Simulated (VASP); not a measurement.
Wanted: the native input for a VASP 6.6.1 run.

```yaml
Task: single point
Functional: r2SCAN
Potentials_or_basis: VASP PAW PBE potentials, release 64 (Al, As)
Cutoff: 440 eV
k_mesh: 5 × 6 × 1
Occupations: gaussian, width 0.2301 eV
Spin: no spin polarisation
Dipole_correction: no
Further_INCAR_settings: ALGO = Normal; EDIFF = 1e-06; NBANDS = 16
```

System: AlAs, a slab with vacuum.

```xyz
4
Lattice="3.9498 0.0000 0.0000 1.9969 3.2489 0.0000 0.0000 0.0000 14.8284" Properties=species:S:1:pos:R:3 pbc="T T T"
Al    0.8949    0.4466    1.2966
Al    2.9758    1.3674    4.3210
As    2.8249    1.4223    1.9582
As    5.0046    2.3655    5.1046
```

These files were run (other wordings do the same):

POSCAR

```
AlAs
1.0
    3.9497920000      0.0000000000      0.0000000000
    1.9969190000      3.2489050000      0.0000000000
    0.0000000000      0.0000000000     14.8284260000
Al As
2 2
Direct
    0.1570790000      0.1374610000      0.0874410000
    0.5406120000      0.4208710000      0.2913990000
    0.4938670000      0.4377730000      0.1320580000
    0.8989620000      0.7280880000      0.3442430000
```

INCAR.step1

```
SYSTEM = AlAs
ALGO     = Normal         ! electronic algorithm
EDIFF    = 1E-5           ! SCF threshold, eV
ENCUT    = 440            ! plane-wave cutoff, eV
GGA      = PE             ! functional
GGA_COMPAT= .False.      
ISMEAR   = 0              ! smearing method
LASPH    = .True.         ! aspherical terms in the spheres
LCHARG   = .False.        ! write CHGCAR
LREAL    = .False.        ! projectors in reciprocal space
LWAVE    = .True.         ! write WAVECAR
NBANDS   = 16             ! bands
NELM     = 120            ! most SCF steps
NELMDL   = -8           
PREC     = Accurate       ! precision mode
SIGMA    = 0.2301         ! smearing width, eV
```

INCAR.step2

```
SYSTEM = AlAs
ALGO     = Normal         ! electronic algorithm
EDIFF    = 1E-6           ! SCF threshold, eV
ENCUT    = 440            ! plane-wave cutoff, eV
GGA_COMPAT= .False.      
ISIF     = 2              ! what is computed and relaxed
ISMEAR   = 0              ! smearing method
ISTART   = 1            
LASPH    = .True.         ! aspherical terms in the spheres
LCHARG   = .True.         ! write CHGCAR
LELF     = .True.         ! ELF
LMIXTAU  = .True.       
LREAL    = .False.        ! projectors in reciprocal space
LVHAR    = .True.       
LWAVE    = .False.        ! write WAVECAR
METAGGA  = R2SCAN         ! meta-GGA
NBANDS   = 16             ! bands
NELM     = 120            ! most SCF steps
PREC     = Accurate       ! precision mode
SIGMA    = 0.2301         ! smearing width, eV
```

KPOINTS

```
k-points
0
Gamma
  5 6 1
  0 0 0
```

Potentials or basis: VASP PAW PBE potentials, release 64 (Al, As).

Command:

```sh
$ cat potpaw_PBE.64/Al/POTCAR potpaw_PBE.64/As/POTCAR > POTCAR
$ cp INCAR.step1 INCAR
$ mpirun -np 1 vasp_std > vasp.out
$ cp INCAR.step2 INCAR
$ mpirun -np 1 vasp_std > vasp.out
```

Results of the run:

The largest force is 1.770 eV/Å. The band gap on the k mesh is 0.03 eV (least direct gap 0.65 eV).

Caveat: the smearing spreads over this small gap; there is no dipole correction, which matters where the two faces differ; semilocal functionals underestimate gaps, and a narrow one can read as zero; the PAW data sets were made with another functional, which shifts forces and pressure a little.

Run time: 5.3 min on 1 thread of Intel Xeon 8259CL, on a shared host, peak memory 0.31 GiB.
